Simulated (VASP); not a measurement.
Here is a VASP 6.6.1 calculation.

The input INCAR:

```
SYSTEM = Be2ZnSO3
  ALGO = Normal
  EDIFF = 1E-6
  ENCUT = 600
  GGA = PE
  GGA_COMPAT = .False.
  ISIF = 2
  ISMEAR = 0
  LASPH = .True.
  LCHARG = .False.
  LREAL = .False.
  LWAVE = .False.
  NBANDS = 29
  NELM = 120
  PREC = Accurate
  SIGMA = 0.2
```

KPOINTS

```
k-points
0
Gamma
  5 5 2
  0 0 0
```

POSCAR

```
Be2ZnSO3
1.0
    3.0244090411      0.0000000000      0.0000000000
    0.0000000000      3.0244090411      0.0000000000
    0.0000000000      0.0000000000      8.9239973412
Be Zn S O
2 1 1 3
Direct
    0.5000000000      0.5000000000      0.6984465931
    0.5000000000      0.5000000000      0.3015534069
    0.5000000000      0.5000000000      0.0000000000
    0.0000000000      0.0000000000      0.5000000000
    0.0000000000      0.0000000000      0.2858985108
    0.0000000000      0.0000000000      0.7141014892
    0.5000000000      0.5000000000      0.5000000000
```

Potentials or basis: VASP PAW PBE potentials, release 64 (Be, Zn, S, O).

The run is started by

```console
$ cat potpaw_PBE.64/Be/POTCAR potpaw_PBE.64/Zn/POTCAR potpaw_PBE.64/S/POTCAR potpaw_PBE.64/O/POTCAR > POTCAR
$ mpirun -np 1 vasp_std > vasp.out
```

(1) Estimate the pressure.

(2) Estimate the band gap on the k mesh.

Answers

(1) -0.5 GPa.

(2) zero (bands 20 and 21 overlap by 1.57 eV).

Caveat: the k points lie up to 0.42 Å⁻¹ apart, too coarse for converged energies and pressures of a metal.

Timing: the PBE single point behind this (7 atoms in its input) needed 26 s on one MPI rank of Intel Xeon (Emerald Rapids). The host was shared with other jobs.
